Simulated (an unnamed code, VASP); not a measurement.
One calculation of Sb, two programs

File POSCAR:

```
Sb
1.0
    3.3545324186      0.0000000000      0.0000000000
   -1.6772662093      2.9051102923      0.0000000000
    0.0000000000      0.0000000000      5.4701606500
Sb
2
Direct
    0.6666666667      0.3333333333      0.7500000000
    0.3333333333      0.6666666667      0.2500000000
```

File INCAR.step1:

```
SYSTEM = Sb
ALGO = Normal
EDIFF = 1E-5
ENCUT = 440
GGA = PE
GGA_COMPAT = .FALSE.
ISIF = 2
ISMEAR = -1
LASPH = .TRUE.
LREAL = .FALSE.
LWAVE = .TRUE.
NBANDS = 22
NELM = 120
PREC = Accurate
SIGMA = 0.05
```

File INCAR.step2:

```
SYSTEM = Sb
AEXX = 0.25
ALGO = Normal
EDIFF = 1E-6
ENCUT = 440
GGA_COMPAT = .FALSE.
ISIF = 2
ISMEAR = -1
ISTART = 1
LASPH = .TRUE.
LCHARG = .TRUE.
LELF = .TRUE.
LHFCALC = .TRUE.
LMIXTAU = .TRUE.
LREAL = .FALSE.
LVHAR = .TRUE.
LWAVE = .FALSE.
METAGGA = R2SCAN
NBANDS = 22
NELM = 120
PREC = Accurate
PRECFOCK = Normal
SIGMA = 0.05
```

KPOINTS

```
k-points
0
G
  5 5 3
  0 0 0
```

Contents of input.yaml:

```yaml
crystal:
  lattice:
    - [3.3545324186, 0.0, 0.0]
    - [-1.6772662093, 2.9051102923, 0.0]
    - [0.0, 0.0, 5.47016065]
  atoms:
    - { symbol: Sb, position: [0.6666666667, 0.3333333333, 0.75] }
    - { symbol: Sb, position: [0.3333333333, 0.6666666667, 0.25] }
hamiltonian:
  xc: { exchange: r2scan, correlation: r2scan, exx: { coeff: 0.25 } }
  pseudopotentials: { kind: paw }
kpoints:
  mp_grid: { grid: [5, 5, 3] }
scf:
  occupations: { method: fermi_dirac, width: 0.05 }
output:
  forces: true
  stress: true
  eigenvalues: true
```

Alike in both runs: task single point; functional r2SCAN-based global hybrid with a share of 0.25 of exact exchange; k mesh 5 × 5 × 3; occupations fermi-dirac, width 0.05 eV; no spin polarisation.

```csv
,VASP,unnamed code
version,VASP 6.6.1,unnamed code
potentials or method,"VASP PAW PBE potentials, release 64 (Sb_d_GW)",unnamed-code PAW
plane-wave cutoff (eV),440,500
valence electrons in the cell,30,30
```

|  | VASP | unnamed code | unnamed code less VASP |
| --- | --- | --- | --- |
| gap on the k mesh at the Fermi level (eV) | none | none | - |
| pressure (GPa) | -2.6 | -2.4 | +0.20 |
| traceless stress, the component that is largest in VASP (GPa) | 4.09 | 4.13 | +0.042 |

VASP's potentials were made for PBE, not for r2SCAN-based global hybrid. A gap of «none» marks a metal or a gap that the smearing closes.

The k mesh is coarse, so the values compare programs but aren't converged. Neither program's run includes spin-orbit coupling.

Cost of the runs:

- unnamed code: 17 s of wall time on 2 threads of an Intel Xeon Platinum 8375C (Ice Lake), started by `dft run input.yaml --threads 2 --pin off --max-ram 5632MiB --backend cpu --events-out ev --progress --plain --runs-dir out`.

Each time is that of a single run on a host shared with other jobs, which can slow it. A time includes anything else that the run computed. The unnamed code was a development build. These times show the scale of the cost.
